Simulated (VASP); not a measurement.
Here is a VASP 6.6.1 calculation.

The input INCAR:

```
PREC = Accurate
ENCUT = 520
EDIFF = 1E-7
ISMEAR = -1
SIGMA = 0.06122561905347299
LREAL = F
LASPH = T
NELM = 100
ALGO = Normal
ISIF = 2
LWAVE = F
LCHARG = T
GGA = PE
LELF = T
LVHAR = T
NBANDS = 14
```

File KPOINTS:

```
Automatic mesh
0
Gamma
  39 39 39
```

POSCAR

```
C2O
1.0
    0.0000000000      2.3930585284      2.3930585284
    2.3930585284      0.0000000000      2.3930585284
    2.3930585284      2.3930585284      0.0000000000
C O
2 1
Direct
    0.2500000000      0.2500000000      0.2500000000
    0.7500000000      0.7500000000      0.7500000000
    0.0000000000      0.0000000000      0.0000000000
```

Potentials or basis: VASP PAW PBE potentials, release 64 (C, O).

Launch:

```bash
$ cat potpaw_PBE.64/C/POTCAR potpaw_PBE.64/O/POTCAR > POTCAR
$ mpirun -np 1 vasp_std > vasp.out
```

Predict the band gap on the k mesh.

zero (bands 7 and 8 overlap by 2.22 eV).

Predict the pressure.

4.8 GPa.

Caveat: the cell stands under pressure.

Cost: the PBE single point behind this (3 atoms in its input) took 18 min on one MPI rank of Intel Xeon 8259CL. The host was shared with other jobs.
